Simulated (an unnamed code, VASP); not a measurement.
**LaHfO: VASP beside the unnamed code**

INCAR

```
ALGO     = Normal         # electronic algorithm
EDIFF    = 1E-7           # SCF threshold, eV
EDIFFG   = -0.08          # ionic threshold
ENCUT    = 600            # plane-wave cutoff, eV
GGA      = PE             # functional
GGA_COMPAT= F            
IBRION   = 2              # ionic algorithm
ISIF     = 3              # what is computed and relaxed
ISMEAR   = 0              # smearing method
LASPH    = T              # aspherical terms in the spheres
LCHARG   = F              # write CHGCAR
LMAXMIX  = 6              # l up to which the mixer works
LREAL    = F              # projectors in reciprocal space
LWAVE    = F              # write WAVECAR
NELM     = 200            # most SCF steps
NELMIN   = 4            
NSW      = 36             # ionic steps
PREC     = Accurate       # precision mode
SIGMA    = 0.2            # smearing width, eV
```

KPOINTS

```
k-points
0
Gamma
  5 5 5
```

POSCAR

```
LaHfO
1.0
    4.1720592700      0.0000000000      0.0000000000
   -2.0860296300      3.6131093100      0.0000000000
    0.0000000000      0.0000000000      4.1464052000
La Hf O
1 1 1
Direct
    0.3333333300      0.6666666700      0.5000000000
    0.0000000000      0.0000000000      0.0000000000
    0.6666666700      0.3333333300      0.5000000000
```

Input for the unnamed code:

```yaml
crystal:
  lattice:
    - [4.17205927, 0.0, 0.0]
    - [-2.08602963, 3.61310931, 0.0]
    - [0.0, 0.0, 4.1464052]
  atoms:
    - { symbol: La, position: [0.33333333, 0.66666667, 0.5] }
    - { symbol: Hf, position: [0.0, 0.0, 0.0] }
    - { symbol: O, position: [0.66666667, 0.33333333, 0.5] }
basis:
  ecutwfc: 420
kpoints:
  mp_grid: { grid: [5, 5, 5] }
hamiltonian:
  xc: pbe
scf:
  occupations: { method: gaussian, width: 0.2 }
  lower_state_search: "off"
output:
  forces: true
  stress: true
  eigenvalues: true
relax:
  adjacent_minimum: "off"
  f_tol: 0.08
  max_steps: 16
  cell: { stress_tol: 0.8 }
```

Alike in both runs: task relaxation of cell and atoms; functional PBE; k mesh 5 × 5 × 5; occupations gaussian, width 0.2 eV; no spin polarisation.

```csv
,VASP,unnamed code
version,VASP 6.6.1,unnamed code
potentials or method,"VASP PAW PBE potentials, release 64 (La, Hf_pv, O)","scalar-relativistic, plane waves, PAW"
plane-wave cutoff (eV),600,420
valence electrons in the cell,27,43
```

```csv
,VASP,unnamed code,unnamed code less VASP
"gap on the k mesh at the Fermi level, each at its own relaxed structure (eV)",none,none,-
relaxed volume (Å³/atom),25.59,27.08,+1.495
relaxed length of the cell vector where the two differ most in proportion (Å),5.960,6.368,+0.4078
```

A gap of «none» marks a metal or a gap that the smearing closes. One of these differences is far larger than is usual between the two programs; its cause wasn't traced. VASP's potentials hold 27 valence electrons a cell and the unnamed code's 43, so a difference there can come from the potentials and not from the codes.

Spin-orbit coupling is off throughout. Noted on VASP's run: the volume moved by over 15 %.

How long it took:

- unnamed code: 77 s of wall time on 1 thread of an Intel Xeon Platinum 8259CL (Skylake/Cascade Lake), started by `dft run input.yaml --threads 1 --pin off --max-ram 2560MiB --backend cpu --events-out ev --progress --plain --runs-dir out`.

Each run was timed once on a host shared with other jobs, which can slow it. The unnamed code's time covers its whole relaxation, of 16 steps. The unnamed code was a development build. These times show the scale of the cost.
